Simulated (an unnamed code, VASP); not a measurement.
One calculation of As, two programs

```xyz
4
Lattice="3.5713 0.0000 0.0000 -1.7857 3.0929 0.0000 0.0000 0.0000 20.2953" Properties=species:S:1:pos:R:3 pbc="T T T"
As    0.0000    2.0619    5.8976
As    1.7857    1.0310    4.5000
As    2.3809    1.0310   10.7353
As    0.5952    2.0619    9.3376
```

Alike in both runs: task single point; functional PBE; dispersion D3(BJ); k mesh 9 × 9 × 1; occupations gaussian, width 0.05 eV; no spin polarisation.

```csv
,VASP,unnamed code
version,VASP 6.6.1,unnamed code
potentials or method,"VASP PAW PBE potentials, release 64 (As_d)","scalar-relativistic, plane waves, PAW"
plane-wave cutoff (eV),400,420
valence electrons in the cell,60,60
```

The unnamed code gave:

```
gap on the k mesh at the Fermi level (eV) : 0.99
least direct gap on the mesh (eV)         : 1.51
rms of the force components (eV/Å)        : 0.050
```

Question: Estimate VASP's values.

Answer: gap on the k mesh at the Fermi level (eV): 0.98; least direct gap on the mesh (eV): 1.50; rms of the force components (eV/Å): 0.045.

Atom by atom the forces differ by 0.016 eV/Å (rms over components).

How long it took:

|  | VASP | unnamed code |
| --- | --- | --- |
| wall time | not given | 17 s |
| run on | 1 core | 1 thread |
| processor | Intel Xeon 6975P-C (Granite Rapids) | Intel Xeon 6975P-C (Granite Rapids) |
| launch command | `mpirun -np 1 vasp_std > vasp.out` | `dft run input.yaml --threads 1 --pin off --max-ram 3072MiB --backend cpu --events-out ev --progress --plain --runs-dir out` |

Each time is that of a single run on a host shared with other jobs, which can slow it. A time includes anything else that the run computed. The unnamed code was a development build. These times show the scale of the cost.
